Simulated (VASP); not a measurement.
# InBiSe2 (P1) in VASP: single point with r2SCAN

Aim: the single point of InBiSe2 with r2SCAN.

Everything below comes from runs of VASP 6.6.1. Logs are shortened: lines on timing, memory, paths and dates and some standing lists are left out, and cuts for length are marked.

### Step 1. The cell of the first run

The typed cell holds 4 atoms: a = 4.197 Å, b = 4.207 Å, c = 7.806 Å, α = 105.57°, β = 105.43°, γ = 59.92°.

### Step 2. Single point, r2SCAN

File POSCAR:

```
InBiSe2
1.0
    2.0938750000      3.6379340000      0.0071590000
   -2.1031830000      3.6433080000      0.0022830000
    0.0117650000     -2.4173970000      7.4225150000
In Bi Se
1 1 2
Direct
    0.4619090000      0.4617520000      0.4932790000
    0.9243330000      0.9986380000      0.9854040000
    0.2939780000      0.2059980000      0.7941170000
    0.6923750000      0.7972540000      0.2310350000
```

File INCAR.step1:

```
SYSTEM = InBiSe2
PREC     = Accurate       ! precision mode
ENCUT    = 550            ! plane-wave cutoff, eV
ISMEAR   = -1             ! smearing method
SIGMA    = 0.0366         ! smearing width, eV
LREAL    = .FALSE.        ! projectors in reciprocal space
LASPH    = .TRUE.         ! aspherical terms in the spheres
NELM     = 120            ! most SCF steps
NBANDS   = 28             ! bands
GGA      = PE             ! functional
ALGO     = Normal         ! electronic algorithm
EDIFF    = 1E-5           ! SCF threshold, eV
LWAVE    = .TRUE.         ! write WAVECAR
LCHARG   = .FALSE.        ! write CHGCAR
GGA_COMPAT= .FALSE.
```

File INCAR.step2:

```
SYSTEM = InBiSe2
PREC     = Accurate       ! precision mode
ENCUT    = 550            ! plane-wave cutoff, eV
EDIFF    = 1E-6           ! SCF threshold, eV
ISMEAR   = -1             ! smearing method
SIGMA    = 0.0366         ! smearing width, eV
LREAL    = .FALSE.        ! projectors in reciprocal space
LASPH    = .TRUE.         ! aspherical terms in the spheres
NELM     = 120            ! most SCF steps
ALGO     = Normal         ! electronic algorithm
ISIF     = 2              ! what is computed and relaxed
LWAVE    = .FALSE.        ! write WAVECAR
LCHARG   = .FALSE.        ! write CHGCAR
METAGGA  = R2SCAN         ! meta-GGA
LMIXTAU  = .TRUE.       
NBANDS   = 28             ! bands
ISTART   = 1            
GGA_COMPAT= .FALSE.
```

File KPOINTS:

```
Automatic mesh
0
Gamma
  5 5 3
  0 0.5 0
```

Potentials or basis: VASP PAW PBE potentials, release 64 (In_d, Bi_d, Se).

The run is started by

```sh
$ cat potpaw_PBE.64/In_d/POTCAR potpaw_PBE.64/Bi_d/POTCAR potpaw_PBE.64/Se/POTCAR > POTCAR
$ cp INCAR.step1 INCAR
$ mpirun -np 1 vasp_std > vasp.out
$ cp INCAR.step2 INCAR
$ mpirun -np 1 vasp_std > vasp.out
```

OUTCAR:

```text
SYSTEM = InBiSe2
   PREC = Accurate
   ENCUT = 550
   EDIFF = 1E-6
   ISMEAR = -1
   LREAL = .FALSE.
   LASPH = .TRUE.
   NELM = 120
   ISIF = 2
   METAGGA = R2SCAN
   ISTART = 1

 ion  position               nearest neighbor table
   1  0.462  0.462  0.493-   4 2.87   4 3.17   3 3.19   3 3.25   4 3.33
   2  0.924  0.999  0.985-   3 2.51   4 2.83   3 2.95   3 3.02   4 3.10   4 3.19
   3  0.294  0.206  0.794-   2 2.51   2 2.95   2 3.02   1 3.19   1 3.25
   4  0.692  0.797  0.231-   2 2.83   1 2.87   2 3.10   1 3.17   2 3.19   1 3.33

  LATTYP: Found a triclinic cell.
 ALAT       =     4.1974906260
 B/A-ratio  =     0.9998984267
 C/A-ratio  =     2.1160403167
 COS(alpha) =     0.0005475556
 COS(beta)  =     0.4761688002
 COS(gamma) =     0.4977312148

  Lattice vectors:

 A1 = (  -2.0938750000,  -3.6379340000,  -0.0071590000)
 A2 = (  -4.1970580000,   0.0053740000,  -0.0048760000)
 A3 = (  -0.0024570000,  -4.8638450000,  -7.4319570000)

Analysis of symmetry for initial positions (statically):
=====================================================================
 Subroutine PRICEL returns:
 Original cell was already a primitive cell.

 Routine SETGRP: Setting up the symmetry group for a
 triclinic supercell.

 Subroutine GETGRP returns: Found  1 space group operations
 (whereof  1 operations were pure point group operations)
 out of a pool of  2 trial point group operations.

The static configuration has the point symmetry C_1 .

Analysis of symmetry for dynamics (positions and initial velocities):
=====================================================================
 Subroutine PRICEL returns:
 Original cell was already a primitive cell.

 Routine SETGRP: Setting up the symmetry group for a
 triclinic supercell.

 Subroutine GETGRP returns: Found  1 space group operations
 (whereof  1 operations were pure point group operations)
 out of a pool of  2 trial point group operations.

The dynamic configuration has the point symmetry C_1 .

 Subroutine INISYM returns: Found  1 space group operations
 (whereof  1 operations are pure point group operations),
 and found     1 'primitive' translations

----------------------------------------------------------------------------------------

                                     Primitive cell

  volume of cell :     113.4628

  direct lattice vectors                    reciprocal lattice vectors
     2.093875000  3.637934000  0.007159000     0.238386684  0.137586332  0.044431863
    -2.103183000  3.643308000  0.002283000    -0.238139014  0.136976442  0.044988544
     0.011765000 -2.417397000  7.422515000    -0.000156677 -0.000174833  0.134668533

  length of vectors
     4.197490626  4.206789408  7.806258745     0.278805309  0.278382299  0.134668737

  position of ions in fractional coordinates (direct lattice)
     0.461909000  0.461752000  0.493279000
     0.924333000  0.998638000  0.985404000
     0.293978000  0.205998000  0.794117000
     0.692375000  0.797254000  0.231035000

  ion indices of the primitive-cell ions
   primitive index   ion index
                 1           1
                 2           2
                 3           3
                 4           4

----------------------------------------------------------------------------------------

 KPOINTS: Automatic mesh

Automatic generation of k-mesh.
 Grid dimensions read from file:
 generate k-points for:    5    5    3

 Generating k-lattice:

  Cartesian coordinates                     Fractional coordinates (reciprocal lattice)
     0.047677337  0.027517266  0.008886373     0.200000000 -0.000000000  0.000000000
    -0.047627803  0.027395288  0.008997709     0.000000000  0.200000000  0.000000000
    -0.000052226 -0.000058278  0.044889511    -0.000000000  0.000000000  0.333333333

  Length of vectors
     0.055761062  0.055676460  0.044889579

  Shift w.r.t. Gamma in fractional coordinates (k-lattice)
     0.000000000  0.500000000  0.000000000

 Subroutine IBZKPT returns following result:
 ===========================================

 Found     38 irreducible k-points:

 Following reciprocal coordinates:
            Coordinates               Weight
  0.000000  0.100000 -0.000000      2.000000
  0.200000  0.100000  0.000000      2.000000
  0.400000  0.100000 -0.000000      2.000000
 -0.400000  0.100000  0.000000      2.000000
 -0.200000  0.100000  0.000000      2.000000
  0.000000  0.300000 -0.000000      2.000000
[... 16 lines left out ...]
 -0.200000  0.300000  0.333333      2.000000
  0.000000  0.500000  0.333333      2.000000
 [... further k-points ...]
   k-points           NKPTS =     38   k-points in BZ     NKDIM =     38   number of bands    NBANDS=     28
   number of dos      NEDOS =    301   number of ions     NIONS =      4
   total plane-waves  NPLWV =  61440
   dimension x,y,z NGX =    32 NGY =   32 NGZ =   60
   dimension x,y,z NGXF=    64 NGYF=   64 NGZF=  120
   ions per type =               1   1   2
   NGX,Y,Z   is equivalent  to a cutoff of  12.67, 12.65, 12.78 a.u.
   NGXF,Y,Z  is equivalent  to a cutoff of  25.35, 25.29, 25.56 a.u.
 SYSTEM =  InBiSe2
   PREC   = accura    normal or accurate (medium, high low for compatibility)
   ISTART =      1    job   : 0-new  1-cont  2-samecut
   ICHARG =      0    charge: 1-file 2-atom 10-const
   ISPIN  =      1    spin polarized calculation?
   LNONCOLLINEAR =      F non collinear calculations
   LSORBIT =      F    spin-orbit coupling
   LASPH  =      T    aspherical Exc in radial PAW
   ENCUT  =  550.0 eV  40.42 Ry    6.36 a.u.   8.03  8.04 14.93*2*pi/ulx,y,z
   NELM   =    120;   NELMIN=  2; NELMDL=  0     # of ELM steps
   EDIFF  = 0.1E-05   stopping-criterion for ELM
   LREAL  =      F    real-space projection
   EDIFFG = 0.1E-04   stopping-criterion for IOM
   NSW    =      0    number of steps for IOM
   IBRION =     -1    ionic relax: 0-MD 1-quasi-New 2-CG
   NFREE  =      0    steps in history (QN), initial steepest desc. (CG)
   ISIF   =      2    stress and relaxation
   ISYM   =      2    0-nonsym 1-usesym 2-fastsym
   POTIM  = 0.5000    time-step for ionic-motion
   TEBEG  =    0.0;   TEEND  =   0.0 temperature during run
   PSTRESS=    0.0 pullay stress
   NELECT =      40.0000    total number of electrons
   NUPDOWN=      -1.0000    fix difference up-down
   EMIN   =  10.00;   EMAX   =-10.00  energy-range for DOS
   EFERMI =   0.00;   METHOD = LEGACY
   ISMEAR =    -1;   SIGMA  =   0.04  broadening in eV -4-tet -1-fermi 0-gaus
   EFERMI_NEDOS =   21; number of points for ismear=-14 and -15
   IALGO  =     38    algorithm
   IMIX   =      4    mixing-type and parameters
     AMIX     =   0.40;   BMIX     =  1.00
     AMIX_MAG =   1.60;   BMIX_MAG =  1.00
  volume/ion in A,a.u.               =      28.37       191.42
  Fermi-wavevector in a.u.,A,eV,Ry     =   1.156495  2.185458 18.197518  1.337480
  Thomas-Fermi vector in A             =   2.293114
   LORBIT       =      0    0 simple, 1 ext, 2 COOP (PROOUT), +10 PAW based schemes
   METAGGA = R2SCAN    functional components
   LHFCALC =     F    Hartree Fock is set to
   AEXX    =    0.0000 exact exchange contribution
   IVDW    =     0    specifies the selected vdW correction
   LEPSILON=     F    determine dielectric tensor
   LRPA    =     F    only Hartree local field effects (RPA)
 non-spin polarized calculation
  energy-cutoff  :      550.00
  volume of cell :      113.46
 maximum number of plane-waves:      3340
   NGX = 17   NGY = 17   NGZ = 29

 number of electron      40.0000001 magnetization

 Free energy of the ion-electron system (eV)
  ---------------------------------------------------
  ext. energy  EPLUGINS =         0.00000000
  ---------------------------------------------------
  free energy    TOTEN  =      -110.81028740 eV

  energy without entropy =     -110.81028036  energy(sigma->0) =     -110.81028388

 E-fermi :   5.4034     XC(G=0):  -9.9827

 val. band max:        5.0858094097   @ k =   0.0000   0.1000   0.3333
 cond. band min:       5.7382468623   @ k =   0.2000   0.1000   0.0000
 fundamental gap:      0.6524374525
 Fermi energy:         5.4034141851

 k-point     1 :       0.0000    0.1000   -0.0000
  band No.  band energies     occupation
      1     -19.0329      2.00000
      2     -18.9775      2.00000
      3     -18.9709      2.00000
      4     -18.9546      2.00000
      5     -18.9471      2.00000
      6     -10.3117      2.00000
[... 20 lines left out ...]
     27      11.6454      0.00000
     28      12.1094      0.00000

 k-point     2 :       0.2000    0.1000    0.0000
  band No.  band energies     occupation
      1     -19.0383      2.00000
      2     -18.9771      2.00000
      3     -18.9696      2.00000
      4     -18.9569      2.00000
      5     -18.9405      2.00000
      6     -10.1324      2.00000
[... 20 lines left out ...]
     27      11.3647      0.00000
     28      12.2025      0.00000

 k-point     3 :       0.4000    0.1000   -0.0000
  band No.  band energies     occupation
      1     -19.0557      2.00000
      2     -18.9737      2.00000
      3     -18.9700      2.00000
      4     -18.9511      2.00000
      5     -18.9290      2.00000
      6      -9.6845      2.00000
[... 20 lines left out ...]
     27      11.1952      0.00000
     28      12.4198      0.00000

 k-point     4 :      -0.4000    0.1000    0.0000
  band No.  band energies     occupation
      1     -19.0604      2.00000
      2     -18.9733      2.00000
      3     -18.9711      2.00000
      4     -18.9440      2.00000
      5     -18.9298      2.00000
      6      -9.6714      2.00000
[... 578 lines left out ...]
     27      11.9074      0.00000
     28      12.4403      0.00000

 k-point    23 :      -0.2000    0.3000    0.3333
  band No.  band energies     occupation
      1     -19.0479      2.00000
      2     -18.9805      2.00000
      3     -18.9625      2.00000
      4     -18.9453      2.00000
      5     -18.9417      2.00000
      6      -9.6892      2.00000
[... 20 lines left out ...]
     27      11.5390      0.00000
     28      12.3997      0.00000

 k-point    24 :       0.0000    0.5000    0.3333
  band No.  band energies     occupation
      1     -19.0434      2.00000
      2     -18.9835      2.00000
      3     -18.9583      2.00000
      4     -18.9531      2.00000
      5     -18.9390      2.00000
      6      -9.7355      2.00000
[... 20 lines left out ...]
     27      11.4059      0.00000
     28      13.2556      0.00000

 [... further k-points ...]

------------------------ aborting loop because EDIFF is reached ----------------------------------------

  FORCE on cell =-STRESS in cart. coord.  units (eV):
  Direction    XX          YY          ZZ          XY          YZ          ZX
  --------------------------------------------------------------------------------------
  -------------------------------------------------------------------------------------
  Total        3.6713264      3.3037498      3.4245892      2.1388047      0.7972978      3.0356983
  in kB       51.8417880     46.6513406     48.3576803     30.2014720     11.2584229     42.8662600
  external PRESSURE =      48.9502697 kB  Pullay stress =       0.0000000 kB

 VOLUME and BASIS-vectors are now :
 -----------------------------------------------------------------------------
  energy-cutoff  :      550.00
  volume of cell :      113.46
      direct lattice vectors                 reciprocal lattice vectors
     2.093875000  3.637934000  0.007159000     0.238386684  0.137586332  0.044431863
    -2.103183000  3.643308000  0.002283000    -0.238139014  0.136976442  0.044988544
     0.011765000 -2.417397000  7.422515000    -0.000156677 -0.000174833  0.134668533

 POSITION                                       TOTAL-FORCE (eV/Angst)
 -----------------------------------------------------------------------------------
      0.00183      2.17025      3.66573        -0.221773      0.129244     -0.235558
     -0.15329      4.61890      7.32307         1.315227      0.822541      1.815071
      0.19164     -0.09971      5.89692        -1.950120     -0.630222     -1.939369
     -0.22431      4.86495      1.72164         0.856666     -0.321563      0.359857
 -----------------------------------------------------------------------------------
    total drift:                               -0.000309      0.000205     -0.000878

  FREE ENERGIE OF THE ION-ELECTRON SYSTEM (eV)
  ---------------------------------------------------
  free  energy   TOTEN  =      -110.8102874020 eV

  energy  without entropy=     -110.8102803616  energy(sigma->0) =     -110.81028388
```

It took 8.6 min on 1 thread of Intel Xeon 8259CL, shared host; peak memory 0.34 GiB.

Results:

```
Free energy            : -110.8103 eV
Pressure               : 4.9 GPa
Largest force          : 2.822 eV/Å
Band gap on the k mesh : 0.65 eV (least direct gap 1.06 eV)
```

Forces on the atoms (eV/Å):
```
In  -0.222  0.129 -0.236
Bi   1.315  0.823  1.815
Se  -1.950 -0.630 -1.939
Se   0.857 -0.322  0.360
```

Stress tensor (GPa, compression positive):
```
5.18 3.02 4.29
3.02 4.67 1.13
4.29 1.13 4.84
```

Caveat: the cell stands under pressure; the PAW data sets were made with another functional, which shifts forces and pressure a little; spin-orbit coupling is left out, which moves the levels of the heavy elements; a shifted mesh leaves out Γ, where band edges can lie. A k mesh can miss the band edges.
